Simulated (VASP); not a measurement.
A run of VASP 6.6.1 is set up as follows.

File INCAR:

```
SYSTEM = CrGe4Mo
  PREC = Accurate
  ENCUT = 520
  EDIFF = 1E-7
  ISMEAR = 0
  SIGMA = 0.1
  LREAL = .FALSE.
  LASPH = .TRUE.
  NELM = 60
  ALGO = Normal
  ISIF = 2
  LWAVE = .FALSE.
  LCHARG = .TRUE.
  GGA = PE
  LELF = .TRUE.
  LVHAR = .TRUE.
  NBANDS = 50
```

KPOINTS

```
regular mesh
0
G
  12 12 6
  0 0 0
```

Contents of POSCAR:

```
CrGe4Mo
1.0
    3.3535073962      0.0000000000      0.0000000000
    0.0000000000      3.3535073962      0.0000000000
    0.0000000000      0.0000000000      8.3365517850
Cr Ge Mo
1 4 1
Direct
    0.0000000000      0.0000000000      0.0000000000
    0.0000000000      0.0000000000      0.6642416483
    0.5000000000      0.5000000000      0.1557944253
    0.0000000000      0.0000000000      0.3357583517
    0.5000000000      0.5000000000      0.8442055747
    0.5000000000      0.5000000000      0.5000000000
```

Potentials or basis: VASP PAW PBE potentials, release 64 (Cr_pv, Ge_d, Mo_sv).

Launch:

```console
$ cat potpaw_PBE.64/Cr_pv/POTCAR potpaw_PBE.64/Ge_d/POTCAR potpaw_PBE.64/Mo_sv/POTCAR > POTCAR
$ mpirun -np 1 vasp_std > vasp.out
```

Q: What does it give for the band gap on the k mesh?

A: Zero (bands 41 and 42 overlap by 0.69 eV).

Q: Predict the largest force.

A: 0.010 eV/Å.

Forces on the atoms (eV/Å):
```
Cr   0.000  0.000  0.000
Ge   0.000  0.000  0.010
Ge   0.000  0.000 -0.005
Ge   0.000  0.000 -0.010
Ge   0.000  0.000  0.005
Mo   0.000  0.000  0.000
```

Caveat: the cell stands under tension; the run has no spin polarisation. Spin polarisation is off, so any magnetic state and its effect on volume and gap are missing.

The PBE single point behind this (6 atoms in its input) took 5.7 min (wall time) on one MPI rank of Intel Xeon 6975P-C (Granite Rapids). The host was shared, so the time is rough.
